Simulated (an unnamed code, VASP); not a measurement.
**Ru: VASP beside the unnamed code**

Contents of POSCAR:

```
Ru
1.0
    0.0000000000      2.6329347651      2.6329347651
    2.6329347651      0.0000000000      2.6329347651
    2.6329347651      2.6329347651      0.0000000000
Ru
2
Direct
    0.1250000000      0.1250000000      0.1250000000
    0.8750000000      0.8750000000      0.8750000000
```

INCAR.step1

```
SYSTEM = Ru
ALGO = Normal ; EDIFF = 1E-4
ENCUT = 520 ; GGA = PE
ISMEAR = -1 ; LASPH = .True.
LCHARG = .False. ; LREAL = .False.
LWAVE = .True. ; NBANDS = 21
NELM = 100 ; PREC = Accurate
SIGMA = 0.1
```

INCAR.step2

```
SYSTEM = Ru
ALGO = Normal ; EDIFF = 1E-6
ENCUT = 520 ; ISIF = 2
ISMEAR = -1 ; ISTART = 1
LASPH = .True. ; LCHARG = .True.
LELF = .True. ; LMIXTAU = .True.
LREAL = .False. ; LVHAR = .True.
LWAVE = .False. ; METAGGA = R2SCAN
NBANDS = 21 ; NELM = 100
PREC = Accurate ; SIGMA = 0.1
```

Contents of KPOINTS:

```
k-points
0
Gamma
  11 11 11
  0 0 0
```

Input for the unnamed code:

```yaml
crystal:
  lattice:
    - [0.0, 2.6329347651, 2.6329347651]
    - [2.6329347651, 0.0, 2.6329347651]
    - [2.6329347651, 2.6329347651, 0.0]
  atoms:
    - { symbol: Ru, position: [0.125, 0.125, 0.125] }
    - { symbol: Ru, position: [0.875, 0.875, 0.875] }
hamiltonian:
  xc: r2scan
  pseudopotentials:
    kind: paw
    paw:
      Ru: "pseudopotentials/Ru.paw"
basis:
  ecutwfc: 500
  fft_grid_basis: typed
kpoints:
  mp_grid: { grid: [11, 11, 11], shift: [0, 0, 0] }
magnetization:
  spin_polarized: false
scf:
  occupations: { method: fermi_dirac, width: 0.1 }
  lower_state_search: "off"
output:
  stress: true
```

Alike in both runs: task single point; functional r2SCAN; k mesh 11 × 11 × 11; occupations fermi-dirac, width 0.1 eV; no spin polarisation.

```csv
,VASP,unnamed code
version,VASP 6.6.1,unnamed code
potentials or method,"VASP PAW PBE potentials, release 64 (Ru_pv)","plane waves (500 eV) with PAW, scalar-relativistic"
plane-wave cutoff (eV),520,500
valence electrons in the cell,28,32
```

VASP gave:

```
pressure (GPa) : 19.3
```

Task: Estimate the unnamed code's values.

Result: Pressure (GPa): 18.1.

VASP's potentials were made for PBE, not for r2SCAN. VASP's potentials hold 28 valence electrons a cell and the unnamed code's 32, so a difference there can come from the potentials and not from the codes.

Cost of the runs:

- unnamed code: 7.4 s of wall time on 1 thread of an Intel Xeon Platinum 8259CL (Skylake/Cascade Lake), started by `dft run input.yaml --threads 1 --pin off --max-ram 3584MiB --backend cpu --events-out ev --progress --plain --runs-dir out`.

Each time is that of a single run on a shared host, so it is rough. A time includes anything else that the run computed. The unnamed code was a development build.
